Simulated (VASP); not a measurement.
Set up this calculation in VASP 6.6.1, as the native input.

```yaml
Task: single point
Functional: PBE
Potentials_or_basis: VASP PAW PBE potentials, release 64 (Se)
Cutoff: 500 eV
k_mesh: 8 × 8 × 6
Occupations: fermi-dirac, width 0.2 eV
Spin: no spin polarisation
Dipole_correction: no
Further_INCAR_settings: ALGO = Normal; EDIFF = 1e-06; NBANDS = 16
```

The structure of Se lies in POSCAR:

```
Se
1.0
    4.5203796332      0.0000000000      0.0000000000
   -2.2601898166      3.9147635971      0.0000000000
    0.0000000000      0.0000000000      5.0453124951
Se
3
Direct
    0.2189274285      0.0000000000      0.3333333333
    1.0000000000      0.2189274285      0.6666666667
    0.7810725715      0.7810725715      0.0000000000
```

The input as run:

INCAR

```
SYSTEM = Se
ALGO = Normal
EDIFF = 1E-6
ENCUT = 500
GGA = PE
GGA_COMPAT = .FALSE.
ISIF = 2
ISMEAR = -1
LASPH = .TRUE.
LCHARG = .FALSE.
LREAL = .FALSE.
LWAVE = .FALSE.
NBANDS = 16
NELM = 120
PREC = Accurate
SIGMA = 0.2
```

KPOINTS

```
k-points
0
G
  8 8 6
  0 0 0
```

Potentials or basis: VASP PAW PBE potentials, release 64 (Se).

Command:

```sh
$ cat potpaw_PBE.64/Se/POTCAR > POTCAR
$ mpirun -np 1 vasp_std > vasp.out
```

Results of the run:

```
Pressure               : 0.1 GPa
Largest force          : 0.027 eV/Å
Band gap on the k mesh : 1.13 eV (least direct gap 1.23 eV)
```

It took 31 s on 1 thread of Intel Xeon 8481C, with other jobs on the host, peak memory 0.23 GiB.
